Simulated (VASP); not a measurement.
# TaN (R-3m) in VASP: notebook, part 2 of 2

VASP 6.6.1. The steps go on from the part before.

## 3. Single point, PBE (10.77 Å³/atom)

This run uses another cell than the first one, of 10.77 Å³/atom.

INCAR

```
ALGO = Normal
EDIFF = 1E-6
ENCUT = 700
GGA = PE
GGA_COMPAT = False
ISIF = 2
ISMEAR = 0
LASPH = True
LCHARG = False
LREAL = False
LWAVE = False
NBANDS = 16
NELM = 120
PREC = Accurate
SIGMA = 0.15
```

KPOINTS

```
k-points
0
Gamma
  20 20 20
```

POSCAR

```
TaN
1.0
    0.2765317109      2.3546758311      2.3546758311
    2.3546758311      0.2765317109      2.3546758311
    2.3546758311      2.3546758311      0.2765317109
Ta N
1 1
Direct
    0.5000000000      0.5000000000      0.5000000000
    0.0000000000      0.0000000000      0.0000000000
```

Potentials or basis: VASP PAW PBE potentials, release 64 (Ta_sv_GW, N).

Command:

```bash
$ cat potpaw_PBE.64/Ta_sv_GW/POTCAR potpaw_PBE.64/N/POTCAR > POTCAR
$ mpirun -np 1 vasp_std > vasp.out
```

OUTCAR:

```text
EDIFF = 1E-6
   ENCUT = 700
   GGA = PE
   ISIF = 2
   ISMEAR = 0
   LASPH = True
   LREAL = False
   NELM = 120
   PREC = Accurate

 ion  position               nearest neighbor table
   1  0.500  0.500  0.500-   2 2.23   2 2.23   2 2.23   2 2.23   2 2.23   2 2.23
   2  0.000  0.000  0.000-   1 2.23   1 2.23   1 2.23   1 2.23   1 2.23   1 2.23

  LATTYP: Found a trigonal (rhomboedric) cell.
 ALAT       =     3.3414766685
 COS(alpha) =     0.6132106929

  Lattice vectors:

 A1 = (   0.2765317109,   2.3546758311,   2.3546758311)
 A2 = (   2.3546758311,   0.2765317109,   2.3546758311)
 A3 = (   2.3546758311,   2.3546758311,   0.2765317109)

Analysis of symmetry for initial positions (statically):
=====================================================================
 Subroutine PRICEL returns:
 Original cell was already a primitive cell.

 Routine SETGRP: Setting up the symmetry group for a
 trigonal (rhombohedral) supercell.

 Subroutine GETGRP returns: Found 12 space group operations
 (whereof 12 operations were pure point group operations)
 out of a pool of 12 trial point group operations.

The static configuration has the point symmetry D_3d.
[... 156 lines left out ...]
  ext. energy  EPLUGINS =         0.00000000
  ---------------------------------------------------
  free energy    TOTEN  =       -24.21553450 eV

  energy without entropy =      -24.20491361  energy(sigma->0) =      -24.21022406

 E-fermi :  13.1035     XC(G=0): -13.7052

 val. band max:       13.1030656016   @ k =   0.4000   0.2000   0.2000
 cond. band min:      13.1038463518   @ k =  -0.1000  -0.3000   0.0500
 fundamental gap:      0.0007807502
 Fermi energy:        13.1034992697

 k-point     1 :       0.0000    0.0000    0.0000
  band No.  band energies     occupation
      1     -56.0678      2.00000
      2     -22.4688      2.00000
      3     -22.0653      2.00000
      4     -22.0653      2.00000
      5      -5.0527      2.00000
      6       9.2126      2.00000
[... 433 lines left out ...]
      3     -22.4288      2.00000
      4     -22.2496      2.00000
      5      -2.6152      2.00000
      6       4.4828      2.00000
[... 8 lines left out ...]
     15      25.3491      0.00000
     16      26.9202      0.00000

 [... further k-points ...]
[... 5 lines left out ...]
  --------------------------------------------------------------------------------------
  -------------------------------------------------------------------------------------
  Total        0.2304191      0.2304191      0.2304191     -0.7870731     -0.7870731     -0.7870731
  in kB       17.1449262     17.1449262     17.1449262    -58.5641988    -58.5641988    -58.5641988
  external PRESSURE =      17.1449262 kB  Pullay stress =       0.0000000 kB

 VOLUME and BASIS-vectors are now :
 -----------------------------------------------------------------------------
  energy-cutoff  :      700.00
  volume of cell :       21.53
      direct lattice vectors                 reciprocal lattice vectors
     0.276531711  2.354675831  2.354675831    -0.253943632  0.227254948  0.227254948
     2.354675831  0.276531711  2.354675831     0.227254948 -0.253943632  0.227254948
     2.354675831  2.354675831  0.276531711     0.227254948  0.227254948 -0.253943632

 POSITION                                       TOTAL-FORCE (eV/Angst)
 -----------------------------------------------------------------------------------
      2.49294      2.49294      2.49294         0.000000      0.000000     -0.000000
      0.00000      0.00000      0.00000         0.000000     -0.000000      0.000000
 -----------------------------------------------------------------------------------
    total drift:                                0.000000     -0.000000      0.000000

  FREE ENERGIE OF THE ION-ELECTRON SYSTEM (eV)
  ---------------------------------------------------
  free  energy   TOTEN  =       -24.2155345021 eV

  energy  without entropy=      -24.2049136085  energy(sigma->0) =      -24.21022406
```

OSZICAR:

```text
N       E                     dE             d eps       ncg     rms          rms(c)
DAV:   1     0.134231383264E+03    0.13423E+03   -0.13301E+04 25048   0.145E+03
DAV:   2    -0.223325000139E+02   -0.15656E+03   -0.15041E+03 36432   0.373E+02
DAV:   3    -0.283213575470E+02   -0.59889E+01   -0.59744E+01 30008   0.659E+01
DAV:   4    -0.284600565339E+02   -0.13870E+00   -0.13870E+00 34856   0.712E+00
DAV:   5    -0.284635301415E+02   -0.34736E-02   -0.34736E-02 30312   0.802E-01    0.490E+01
DAV:   6    -0.243833766665E+02    0.40802E+01   -0.92362E+00 31608   0.277E+01    0.512E+01
DAV:   7    -0.242678700540E+02    0.11551E+00   -0.55829E-01 25520   0.634E+00    0.256E+01
DAV:   8    -0.242164753407E+02    0.51395E-01   -0.14843E-01 32600   0.326E+00    0.306E+00
DAV:   9    -0.242155556537E+02    0.91969E-03   -0.54966E-03 32440   0.698E-01    0.102E+00
DAV:  10    -0.242155182007E+02    0.37453E-04   -0.12776E-03 26288   0.356E-01    0.121E-01
DAV:  11    -0.242155404769E+02   -0.22276E-04   -0.11771E-04 28080   0.126E-01    0.196E-01
DAV:  12    -0.242155341748E+02    0.63021E-05   -0.14490E-05 32312   0.402E-02    0.472E-02
DAV:  13    -0.242155345021E+02   -0.32731E-06   -0.11569E-06 17192   0.940E-03
   1 F= -.24215535E+02 E0= -.24210224E+02  d E =-.106209E-01
```

Run time: 6.1 min. Hardware: 1 thread of Intel Xeon Platinum 8488C (Sapphire Rapids), shared host; peak memory 0.56 GiB.

Results:

```
Free energy            : -24.2155 eV
Pressure               : 1.7 GPa
Band gap on the k mesh : zero (bands 9 and 10 overlap by 2.11 eV)
```

Levels at points of the mesh, in eV from the Fermi level:
```
           k point  band 6  band 7  band 8  band 9  band 10  band 11  band 12  band 13
(0.00, 0.00, 0.00)   -3.89   -3.64   -2.63   -2.63    -1.04    -1.04     1.13     1.13
(0.50, 0.00, 0.00)   -9.60   -7.94   -6.13   -0.31     4.04     4.27     4.41     7.62
(0.50, 0.50, 0.00)   -6.15   -5.00   -4.36   -3.44     2.18     3.01     4.23     4.65
(0.50, 0.50, 0.50)   -9.92   -5.64   -5.64    1.07     1.54     1.54     5.34     6.67
```

Caveat: spin-orbit coupling is left out, which moves the levels of the heavy elements.

## 4. Single point, PBE (10.34 Å³/atom)

INCAR

```
SYSTEM = TaN
  ALGO = Normal
  EDIFF = 1E-6
  ENCUT = 700
  GGA = PE
  GGA_COMPAT = .False.
  ISIF = 2
  ISMEAR = 0
  LASPH = .True.
  LCHARG = .False.
  LREAL = .False.
  LWAVE = .False.
  NBANDS = 16
  NELM = 120
  PREC = Accurate
  SIGMA = 0.15
```

KPOINTS

```
k-points
0
Gamma
  20 20 20
  0 0 0
```

POSCAR

```
TaN
1.0
    0.1342583934      2.2474545120      2.2474545120
    2.2474545120      0.1342583934      2.2474545120
    2.2474545120      2.2474545120      0.1342583934
Ta N
1 1
Direct
    0.5000000000      0.5000000000      0.5000000000
    0.0000000000      0.0000000000      0.0000000000
```

Potentials or basis: VASP PAW PBE potentials, release 64 (Ta_sv_GW, N).

Command:

```bash
$ cat potpaw_PBE.64/Ta_sv_GW/POTCAR potpaw_PBE.64/N/POTCAR > POTCAR
$ mpirun -np 1 vasp_std > vasp.out
```

OUTCAR:

```text
SYSTEM = TaN
   EDIFF = 1E-6
   ENCUT = 700
   GGA = PE
   ISIF = 2
   ISMEAR = 0
   LASPH = .True.
   LREAL = .False.
   NELM = 120
   PREC = Accurate

 ion  position               nearest neighbor table
   1  0.500  0.500  0.500-   2 2.18   2 2.18   2 2.18   2 2.18   2 2.18   2 2.18
   2  0.000  0.000  0.000-   1 2.18   1 2.18   1 2.18   1 2.18   1 2.18   1 2.18

  LATTYP: Found a trigonal (rhomboedric) cell.
 ALAT       =     3.1812150011
 COS(alpha) =     0.5587410114

  Lattice vectors:

 A1 = (   0.1342583934,   2.2474545120,   2.2474545120)
 A2 = (   2.2474545120,   0.1342583934,   2.2474545120)
 A3 = (   2.2474545120,   2.2474545120,   0.1342583934)

Analysis of symmetry for initial positions (statically):
=====================================================================
 Subroutine PRICEL returns:
 Original cell was already a primitive cell.

 Routine SETGRP: Setting up the symmetry group for a
 trigonal (rhombohedral) supercell.

 Subroutine GETGRP returns: Found 12 space group operations
 (whereof 12 operations were pure point group operations)
 out of a pool of 12 trial point group operations.
[... 157 lines left out ...]
  ext. energy  EPLUGINS =         0.00000000
  ---------------------------------------------------
  free energy    TOTEN  =       -24.28159855 eV

  energy without entropy =      -24.27277370  energy(sigma->0) =      -24.27718613

 E-fermi :  14.1544     XC(G=0): -13.9482

 val. band max:       14.1542503539   @ k =  -0.1000  -0.1500   0.0500
 cond. band min:      14.1547317446   @ k =   0.4500   0.4500   0.3500
 fundamental gap:      0.0004813907
 Fermi energy:        14.1543833059

 k-point     1 :       0.0000    0.0000    0.0000
  band No.  band energies     occupation
      1     -55.2951      2.00000
      2     -21.6032      2.00000
      3     -21.3748      2.00000
      4     -21.3748      2.00000
      5      -4.8070      2.00000
      6      10.0232      2.00000
[... 433 lines left out ...]
      3     -21.6257      2.00000
      4     -21.5206      2.00000
      5      -2.2530      2.00000
      6       4.6864      2.00000
[... 8 lines left out ...]
     15      26.6977      0.00000
     16      27.8231      0.00000

 [... further k-points ...]
[... 5 lines left out ...]
  --------------------------------------------------------------------------------------
  -------------------------------------------------------------------------------------
  Total        1.9912270      1.9912270      1.9912270     -0.4358435     -0.4358435     -0.4358435
  in kB      154.3294664    154.3294664    154.3294664    -33.7799231    -33.7799231    -33.7799231
  external PRESSURE =     154.3294664 kB  Pullay stress =       0.0000000 kB

 VOLUME and BASIS-vectors are now :
 -----------------------------------------------------------------------------
  energy-cutoff  :      700.00
  volume of cell :       20.67
      direct lattice vectors                 reciprocal lattice vectors
     0.134258393  2.247454512  2.247454512    -0.243470708  0.229746137  0.229746137
     2.247454512  0.134258393  2.247454512     0.229746137 -0.243470708  0.229746137
     2.247454512  2.247454512  0.134258393     0.229746137  0.229746137 -0.243470708

 POSITION                                       TOTAL-FORCE (eV/Angst)
 -----------------------------------------------------------------------------------
      2.31458      2.31458      2.31458         0.000000      0.000000      0.000000
      0.00000      0.00000      0.00000        -0.000000     -0.000000     -0.000000
 -----------------------------------------------------------------------------------
    total drift:                                0.000000      0.000000      0.000000

  FREE ENERGIE OF THE ION-ELECTRON SYSTEM (eV)
  ---------------------------------------------------
  free  energy   TOTEN  =       -24.2815985478 eV

  energy  without entropy=      -24.2727737032  energy(sigma->0) =      -24.27718613
```

stdout:

```text
POSCAR found type information on POSCAR TaN
 POSCAR found :  2 types and       2 ions
 scaLAPACK will be used
 LDA part: xc-table for (Slater+PW92), standard interpolation
 POSCAR, INCAR and KPOINTS ok, starting setup
 FFT: planning ... GRIDC
 FFT: planning ... GRID_SOFT
 FFT: planning ... GRID
 WAVECAR not read
 entering main loop
```

It took 3.4 min on 1 thread of Intel Xeon 6975P-C (Granite Rapids), shared host; peak memory 0.54 GiB.

Results:

* Free energy: -24.2816 eV
* Pressure: 15.4 GPa
* Band gap on the k mesh: zero (bands 9 and 10 overlap by 3.29 eV)

Levels at points of the mesh, in eV from the Fermi level:
```csv
k point,band 7,band 8,band 9,band 10,band 11,band 12
"(0.00, 0.00, 0.00)",-3.56,-3.56,-3.13,-1.68,-1.68,0.33
"(0.50, 0.00, 0.00)",-8.26,-7.33,0.67,3.02,3.20,3.95
"(0.50, 0.50, 0.00)",-5.57,-4.79,-4.31,2.17,3.47,4.04
"(0.50, 0.50, 0.50)",-7.05,-7.05,1.61,1.61,1.61,4.42
```

Caveat: the cell stands under pressure; spin-orbit coupling is left out, which moves the levels of the heavy elements.

## 5. Overview

```csv
cell,gap on the mesh (eV),pressure (GPa)
"a = 2.921 Å, angles 68.1°, 2 atoms",none,15.7
"a = 3.341 Å, angles 52.2°, 2 atoms",none,1.7
"a = 3.181 Å, angles 56.0°, 2 atoms",none,15.4
```

Alike in all rows: task single point; level PBE; potentials or basis VASP PAW PBE potentials, release 64 (Ta_sv_GW, N); no spin polarisation; k mesh 20 × 20 × 20; cutoff (eV) 700; smearing gaussian 0.15 eV.

Caveats: spin-orbit coupling is left out, which moves the levels of the heavy elements; the cell stands under pressure (at least some runs).

Total energies depend on the potentials used, so only differences within one code and one set of settings carry meaning.
